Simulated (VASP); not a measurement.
# ZrSi2O6 (I4/mmm) in VASP: single point with PBE

Aim: the single point of ZrSi2O6 with PBE.

Program: VASP 6.6.1. These are calculated values, not measurements. Logs are shortened: lines on timing, memory, paths and dates and some standing lists are left out, and cuts for length are marked.

## Step 1: The cell of the first run

Symmetry: I4/mmm, No. 139, tetragonal system. The conventional cell has a = 3.373 Å, b = 3.373 Å, c = 14.506 Å, α = 90.00°, β = 90.00°, γ = 90.00°. Zr (site symmetry 4/mmm) has 8 O at 2.16 Å within 2.9 Å. Within 2.7 Å of Si (site symmetry 4mm) lie 8 O at 2.03 to 2.04 Å. Within 2.7 Å of O (site symmetry 2mm) lie 2 Si at 2.03 Å and 2 Zr at 2.16 Å and 6 O at 2.28 to 2.69 Å. O (site symmetry -4m2) has 4 Si at 2.04 Å and 6 O at 2.28 to 2.38 Å within 2.7 Å.

## Step 2: Single point, PBE

The input, INCAR:

```
SYSTEM = ZrSi2O6
ALGO = Normal ; EDIFF = 1E-6
ENCUT = 520 ; GGA = PE
ISIF = 2 ; ISMEAR = 0
LASPH = .TRUE. ; LCHARG = .TRUE.
LELF = .TRUE. ; LREAL = .FALSE.
LVHAR = .TRUE. ; LWAVE = .FALSE.
NBANDS = 38 ; NELM = 60
PREC = Accurate ; SIGMA = 0.02
```

The input, KPOINTS:

```
k-points
0
G
  14 14 14
  0 0 0
```

The input, POSCAR:

```
ZrSi2O6
1.0
   -1.6864006635      1.6864006635      7.2528078221
    1.6864006635     -1.6864006635      7.2528078221
    1.6864006635      1.6864006635     -7.2528078221
Zr Si O
1 2 6
Direct
    0.5000000000      0.5000000000      0.0000000000
    0.8293546370      0.8293546370      0.0000000000
    0.1706453630      0.1706453630      0.0000000000
    0.9073568776      0.4073568776      0.5000000000
    0.5926431224      0.0926431224      0.5000000000
    0.2500000000      0.7500000000      0.5000000000
    0.0926431224      0.5926431224      0.5000000000
    0.7500000000      0.2500000000      0.5000000000
    0.4073568776      0.9073568776      0.5000000000
```

Potentials or basis: VASP PAW PBE potentials, release 64 (Zr_sv, Si, O).

The run is started by

```bash
$ cat potpaw_PBE.64/Zr_sv/POTCAR potpaw_PBE.64/Si/POTCAR potpaw_PBE.64/O/POTCAR > POTCAR
$ mpirun -np 1 vasp_std > vasp.out
```

OUTCAR:

```text
SYSTEM = ZrSi2O6
   EDIFF = 1E-6
   ENCUT = 520
   GGA = PE
   ISIF = 2
   ISMEAR = 0
   LASPH = .TRUE.
   LREAL = .FALSE.
   NELM = 60
   PREC = Accurate

 ion  position               nearest neighbor table
   1  0.500  0.500  0.000-   7 2.16   5 2.16   9 2.16   4 2.16   5 2.16   7 2.16   4 2.16   9 2.16
                             3 3.44   3 3.44   2 3.44   2 3.44   3 3.44   2 3.44   3 3.44   2 3.44
   2  0.829  0.829  0.000-   4 2.03   9 2.03   9 2.03   4 2.03   6 2.04   8 2.04   8 2.04   6 2.04
                             1 3.44   1 3.44   1 3.44   1 3.44
   3  0.171  0.171  0.000-   5 2.03   7 2.03   7 2.03   5 2.03   6 2.04   8 2.04   8 2.04   6 2.04
                             1 3.44   1 3.44   1 3.44   1 3.44
   4  0.907  0.407  0.500-   2 2.03   2 2.03   1 2.16   1 2.16
   5  0.593  0.093  0.500-   3 2.03   3 2.03   1 2.16   1 2.16
   6  0.250  0.750  0.500-   2 2.04   3 2.04   2 2.04   3 2.04
   7  0.093  0.593  0.500-   3 2.03   3 2.03   1 2.16   1 2.16
   8  0.750  0.250  0.500-   2 2.04   3 2.04   2 2.04   3 2.04
   9  0.407  0.907  0.500-   2 2.03   2 2.03   1 2.16   1 2.16

  LATTYP: Found a body centered tetragonal cell.
 ALAT       =     3.3728013270
 C/A-ratio  =     4.3007619595

  Lattice vectors:

 A1 = (  -1.6864006635,   1.6864006635,   7.2528078221)
 A2 = (   1.6864006635,  -1.6864006635,   7.2528078221)
 A3 = (   1.6864006635,   1.6864006635,  -7.2528078221)

Analysis of symmetry for initial positions (statically):
=====================================================================
 Subroutine PRICEL returns:
 Original cell was already a primitive cell.

 Routine SETGRP: Setting up the symmetry group for a
 body centered tetragonal supercell.

 Subroutine GETGRP returns: Found 16 space group operations
 (whereof 16 operations were pure point group operations)
 out of a pool of 16 trial point group operations.

The static configuration has the point symmetry D_4h.

Analysis of symmetry for dynamics (positions and initial velocities):
=====================================================================
 Subroutine PRICEL returns:
 Original cell was already a primitive cell.

 Routine SETGRP: Setting up the symmetry group for a
 body centered tetragonal supercell.

 Subroutine GETGRP returns: Found 16 space group operations
 (whereof 16 operations were pure point group operations)
 out of a pool of 16 trial point group operations.

The dynamic configuration has the point symmetry D_4h.

 Subroutine INISYM returns: Found 16 space group operations
 (whereof 16 operations are pure point group operations),
 and found     1 'primitive' translations

----------------------------------------------------------------------------------------

                                     Primitive cell

  volume of cell :      82.5064

  direct lattice vectors                    reciprocal lattice vectors
    -1.686400663  1.686400663  7.252807822     0.000000000  0.296489447  0.068938818
     1.686400663 -1.686400663  7.252807822     0.296489447  0.000000000  0.068938818
     1.686400663  1.686400663 -7.252807822     0.296489447  0.296489447  0.000000000

  length of vectors
     7.634861865  7.634861865  7.634861865     0.304398674  0.304398674  0.419299397

  position of ions in fractional coordinates (direct lattice)
     0.500000000  0.500000000  0.000000000
     0.829354637  0.829354637  0.000000000
     0.170645363  0.170645363  0.000000000
     0.907356878  0.407356878  0.500000000
     0.592643122  0.092643122  0.500000000
     0.250000000  0.750000000  0.500000000
     0.092643122  0.592643122  0.500000000
     0.750000000  0.250000000  0.500000000
     0.407356878  0.907356878  0.500000000

  ion indices of the primitive-cell ions
   primitive index   ion index
                 1           1
                 2           2
                 3           3
                 4           4
                 5           5
                 6           6
                 7           7
                 8           8
                 9           9

----------------------------------------------------------------------------------------

 KPOINTS: k-points

Automatic generation of k-mesh.
 Grid dimensions read from file:
 generate k-points for:   14   14   14

 Generating k-lattice:

  Cartesian coordinates                     Fractional coordinates (reciprocal lattice)
     0.000000000  0.021177818  0.004924201     0.071428571  0.000000000  0.000000000
     0.021177818  0.000000000  0.004924201     0.000000000  0.071428571  0.000000000
     0.021177818  0.021177818  0.000000000     0.000000000  0.000000000  0.071428571

  Length of vectors
     0.021742762  0.021742762  0.029949957

  Shift w.r.t. Gamma in fractional coordinates (k-lattice)
     0.000000000  0.000000000  0.000000000

 Subroutine IBZKPT returns following result:
 ===========================================

 Found    244 irreducible k-points:

 Following reciprocal coordinates:
            Coordinates               Weight
  0.000000  0.000000  0.000000      1.000000
  0.071429  0.000000  0.000000      8.000000
  0.142857 -0.000000  0.000000      8.000000
  0.214286  0.000000 -0.000000      8.000000
  0.285714 -0.000000  0.000000      8.000000
  0.357143 -0.000000  0.000000      8.000000
[... 16 lines left out ...]
  0.214286  0.142857  0.000000     16.000000
  0.285714  0.142857  0.000000     16.000000
 [... further k-points ...]
   k-points           NKPTS =    244   k-points in BZ     NKDIM =    244   number of bands    NBANDS=     38
   number of dos      NEDOS =    301   number of ions     NIONS =      9
   total plane-waves  NPLWV = 216000
   dimension x,y,z NGX =    60 NGY =   60 NGZ =   60
   dimension x,y,z NGXF=   120 NGYF=  120 NGZF=  120
   ions per type =               1   2   6
   NGX,Y,Z   is equivalent  to a cutoff of  13.06, 13.06, 13.06 a.u.
   NGXF,Y,Z  is equivalent  to a cutoff of  26.13, 26.13, 26.13 a.u.
 SYSTEM =  ZrSi2O6
   PREC   = accura    normal or accurate (medium, high low for compatibility)
   ISTART =      0    job   : 0-new  1-cont  2-samecut
   ICHARG =      2    charge: 1-file 2-atom 10-const
   ISPIN  =      1    spin polarized calculation?
   LNONCOLLINEAR =      F non collinear calculations
   LSORBIT =      F    spin-orbit coupling
   LASPH  =      T    aspherical Exc in radial PAW
   ENCUT  =  520.0 eV  38.22 Ry    6.18 a.u.  14.20 14.20 14.20*2*pi/ulx,y,z
   NELM   =     60;   NELMIN=  2; NELMDL= -5     # of ELM steps
   EDIFF  = 0.1E-05   stopping-criterion for ELM
   LREAL  =      F    real-space projection
   EDIFFG = 0.1E-04   stopping-criterion for IOM
   NSW    =      0    number of steps for IOM
   IBRION =     -1    ionic relax: 0-MD 1-quasi-New 2-CG
   NFREE  =      0    steps in history (QN), initial steepest desc. (CG)
   ISIF   =      2    stress and relaxation
   ISYM   =      2    0-nonsym 1-usesym 2-fastsym
   POTIM  = 0.5000    time-step for ionic-motion
   TEBEG  =    0.0;   TEEND  =   0.0 temperature during run
   PSTRESS=    0.0 pullay stress
   NELECT =      56.0000    total number of electrons
   NUPDOWN=      -1.0000    fix difference up-down
   EMIN   =  10.00;   EMAX   =-10.00  energy-range for DOS
   EFERMI =   0.00;   METHOD = LEGACY
   ISMEAR =     0;   SIGMA  =   0.02  broadening in eV -4-tet -1-fermi 0-gaus
   EFERMI_NEDOS =   21; number of points for ismear=-14 and -15
   IALGO  =     38    algorithm
   IMIX   =      4    mixing-type and parameters
     AMIX     =   0.40;   BMIX     =  1.00
     AMIX_MAG =   1.60;   BMIX_MAG =  1.00
  volume/ion in A,a.u.               =       9.17        61.86
  Fermi-wavevector in a.u.,A,eV,Ry     =   1.438716  2.718778 28.162733  2.069902
  Thomas-Fermi vector in A             =   2.557651
   LORBIT       =      0    0 simple, 1 ext, 2 COOP (PROOUT), +10 PAW based schemes
   GGA     = PE    functional components
   LHFCALC =     F    Hartree Fock is set to
   AEXX    =    0.0000 exact exchange contribution
   IVDW    =     0    specifies the selected vdW correction
   LEPSILON=     F    determine dielectric tensor
   LRPA    =     F    only Hartree local field effects (RPA)
 non-spin polarized calculation
 Gauss-broadening in eV      SIGMA  =   0.02
  energy-cutoff  :      520.00
  volume of cell :       82.51
 maximum number of plane-waves:      2245
 NGX is ok and might be reduce to    60
   NGX = 29   NGY = 29   NGZ = 29

 number of electron      55.9999999 magnetization

 Free energy of the ion-electron system (eV)
  ---------------------------------------------------
  ext. energy  EPLUGINS =         0.00000000
  ---------------------------------------------------
  free energy    TOTEN  =       -67.10026919 eV

  energy without entropy =      -67.10026919  energy(sigma->0) =      -67.10026919

 E-fermi :   8.3456     XC(G=0): -11.9835

 val. band max:        8.1595625738   @ k =   0.5000   0.5000   0.0000
 cond. band min:       8.4820249355   @ k =   0.0000   0.0000   0.0000
 fundamental gap:      0.3224623617
 Fermi energy:         8.3456223131

 k-point     1 :       0.0000    0.0000    0.0000
  band No.  band energies     occupation
      1     -40.1983      2.00000
      2     -18.6357      2.00000
      3     -18.1872      2.00000
      4     -18.1872      2.00000
      5     -12.8075      2.00000
      6     -10.8603      2.00000
[... 30 lines left out ...]
     37      15.4199      0.00000
     38      15.5137      0.00000

 k-point     2 :       0.0714    0.0000    0.0000
  band No.  band energies     occupation
      1     -40.1966      2.00000
      2     -18.6248      2.00000
      3     -18.2242      2.00000
      4     -18.1855      2.00000
      5     -12.7599      2.00000
      6     -10.8465      2.00000
[... 30 lines left out ...]
     37      15.4388      0.00000
     38      15.6560      0.00000

 k-point     3 :       0.1429   -0.0000    0.0000
  band No.  band energies     occupation
      1     -40.1917      2.00000
      2     -18.5937      2.00000
      3     -18.3254      2.00000
      4     -18.1807      2.00000
      5     -12.6209      2.00000
      6     -10.8032      2.00000
[... 30 lines left out ...]
     37      15.3846      0.00000
     38      15.8596      0.00000

 k-point     4 :       0.2143    0.0000   -0.0000
  band No.  band energies     occupation
      1     -40.1847      2.00000
      2     -18.5481      2.00000
      3     -18.4661      2.00000
      4     -18.1738      2.00000
      5     -12.4013      2.00000
      6     -10.7304      2.00000
[... 30 lines left out ...]
     37      15.4500      0.00000
     38      16.0832      0.00000
[... 703 lines left out ...]
      4     -18.3098      2.00000
      5     -12.4283      2.00000
      6     -10.8231      2.00000
[... 30 lines left out ...]
     37      15.6610      0.00000
     38      15.7171      0.00000

 k-point    23 :       0.2143    0.1429    0.0000
  band No.  band energies     occupation
      1     -40.1782      2.00000
      2     -18.5078      2.00000
      3     -18.4580      2.00000
      4     -18.3091      2.00000
      5     -12.2169      2.00000
      6     -10.7387      2.00000
[... 30 lines left out ...]
     37      15.7796      0.00000
     38      16.0075      0.00000

 k-point    24 :       0.2857    0.1429    0.0000
  band No.  band energies     occupation
      1     -40.1705      2.00000
      2     -18.6059      2.00000
      3     -18.4568      2.00000
      4     -18.3004      2.00000
      5     -11.9488      2.00000
      6     -10.6066      2.00000
[... 30 lines left out ...]
     37      16.1070      0.00000
     38      16.4825      0.00000

 [... further k-points ...]
[... 5 lines left out ...]
  --------------------------------------------------------------------------------------
  -------------------------------------------------------------------------------------
  Total        0.2007603      0.2007603      0.1720947      0.0000000     -0.0000000      0.0000000
  in kB        3.8985283      3.8985283      3.3418756      0.0000000     -0.0000000      0.0000000
  external PRESSURE =       3.7129774 kB  Pullay stress =       0.0000000 kB

 VOLUME and BASIS-vectors are now :
 -----------------------------------------------------------------------------
  energy-cutoff  :      520.00
  volume of cell :       82.51
      direct lattice vectors                 reciprocal lattice vectors
    -1.686400663  1.686400663  7.252807822     0.000000000  0.296489447  0.068938818
     1.686400663 -1.686400663  7.252807822     0.296489447  0.000000000  0.068938818
     1.686400663  1.686400663 -7.252807822     0.296489447  0.296489447  0.000000000

 POSITION                                       TOTAL-FORCE (eV/Angst)
 -----------------------------------------------------------------------------------
      0.00000      0.00000      7.25281        -0.000000     -0.000000      0.000000
      0.00000      0.00000     12.03030        -0.000000     -0.000000     -0.003175
      0.00000      0.00000      2.47532         0.000000      0.000000      0.003175
      0.00000      1.68640      5.90896        -0.000000      0.000000     -0.004453
      0.00000      1.68640      1.34385        -0.000000      0.000000      0.004453
      1.68640     -0.00000      3.62640        -0.000000     -0.000000      0.000000
      1.68640      0.00000      1.34385         0.000000     -0.000000      0.004453
     -0.00000      1.68640      3.62640        -0.000000     -0.000000      0.000000
      1.68640      0.00000      5.90896         0.000000     -0.000000     -0.004453
 -----------------------------------------------------------------------------------
    total drift:                               -0.000000     -0.000000      0.000000

  FREE ENERGIE OF THE ION-ELECTRON SYSTEM (eV)
  ---------------------------------------------------
  free  energy   TOTEN  =       -67.1002691893 eV

  energy  without entropy=      -67.1002691893  energy(sigma->0) =      -67.10026919
```

It took 34 min on 1 thread of Intel Xeon Platinum 8488C (Sapphire Rapids), shared host; peak memory 0.92 GiB.

What came out:

```
Free energy            : -67.1003 eV
Pressure               : 0.4 GPa
Largest force          : 0.004 eV/Å
Band gap on the k mesh : 0.32 eV (least direct gap 0.59 eV)
```

Forces on the atoms (eV/Å):
```
Zr   0.000  0.000  0.000
Si   0.000  0.000 -0.003
Si   0.000  0.000  0.003
O    0.000  0.000 -0.004
O    0.000  0.000  0.004
O    0.000  0.000  0.000
O    0.000  0.000  0.004
O    0.000  0.000  0.000
O    0.000  0.000 -0.004
```

Caveat: semilocal functionals underestimate gaps, and a narrow one can read as zero. A k mesh can miss the band edges.
